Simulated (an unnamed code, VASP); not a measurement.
**ScGa3 in VASP and in the unnamed code**

Contents of INCAR:

```
PREC = Accurate
ENCUT = 520
EDIFF = 1E-6
ISMEAR = -1
SIGMA = 0.05
LREAL = False
LASPH = True
NELM = 100
ALGO = Normal
ISIF = 2
LWAVE = False
LCHARG = False
GGA = CA
NBANDS = 33
```

Contents of KPOINTS:

```
regular mesh
0
Gamma
  9 9 9
```

Contents of POSCAR:

```
ScGa3
1.0
    4.0950000000      0.0000000000      0.0000000000
    0.0000000000      4.0950000000      0.0000000000
    0.0000000000      0.0000000000      4.0131000000
Sc Ga
1 3
Direct
    0.0000000000      0.0000000000      0.0000000000
    0.0000000000      0.5000000000      0.5000000000
    0.5000000000      0.0000000000      0.5000000000
    0.5000000000      0.5000000000      0.0000000000
```

Input for the unnamed code:

```yaml
crystal:
  lattice:
    - [4.095, 0.0, 0.0]
    - [0.0, 4.095, 0.0]
    - [0.0, 0.0, 4.0131]
  atoms:
    - { symbol: Sc, position: [0.0, 0.0, 0.0] }
    - { symbol: Ga, position: [0.0, 0.5, 0.5] }
    - { symbol: Ga, position: [0.5, 0.0, 0.5] }
    - { symbol: Ga, position: [0.5, 0.5, 0.0] }
kpoints:
  mp_grid: { grid: [9, 9, 9] }
  band_path:
    path:
      - [0.0, 0.0, 0.0]
      - [0.0, 0.5, 0.0]
      - [0.5, 0.5, 0.0]
      - [0.0, 0.0, 0.0]
      - [0.0, 0.0, 0.5]
      - [0.0, 0.5, 0.5]
      - [0.5, 0.5, 0.5]
      - [0.0, 0.0, 0.5]
      - [0.0, 0.5, 0.0]
    npoints: 5
scf:
  occupations: { method: fermi_dirac, width: 0.05 }
hamiltonian:
  xc: lda
  pseudopotentials: { kind: all_electron, lapw: { basis_error: 0.001 } }
output:
  forces: true
  stress: true
  eigenvalues: true
```

Change from the starting cell: zz strain of -2 %.

Alike in both runs: task single point; functional LDA; k mesh 9 × 9 × 9; occupations fermi-dirac, width 0.05 eV; no spin polarisation.

|  | VASP | unnamed code |
| --- | --- | --- |
| version | VASP 6.6.1 | unnamed code |
| potentials or method | VASP PAW LDA potentials, release 64 (Sc_sv, Ga_d), cutoff 520 eV | all-electron LAPW, scalar-relativistic |

The unnamed code gave:

```
pressure (GPa)                                                : -4.0
traceless stress, the component that is largest in VASP (GPa) : 1.55
```

Question: Which values does VASP return?

Answer: Pressure (GPa): -3.8; traceless stress, the component that is largest in VASP (GPa): 1.55.

LDA's correlation is that of Perdew and Zunger in VASP and of Perdew and Wang (1992) in the unnamed code. The unnamed code ran all-electron here, and VASP with PAW potentials.

Run times:

|  | VASP | unnamed code |
| --- | --- | --- |
| wall time | not given | 85 s |
| run on | 1 core | 1 thread |
| processor | Intel Xeon 6975P-C (Granite Rapids) | Arm Neoverse V1 |
| launch command | `mpirun -np 1 vasp_std > vasp.out` | `dft run input.yaml --threads 1 --pin off --max-ram 4096MiB --backend cpu --events-out ev --progress --plain --runs-dir out` |

Each run was timed once on a shared host, so it is rough. A time includes anything else that the run computed. The unnamed code was a development build.
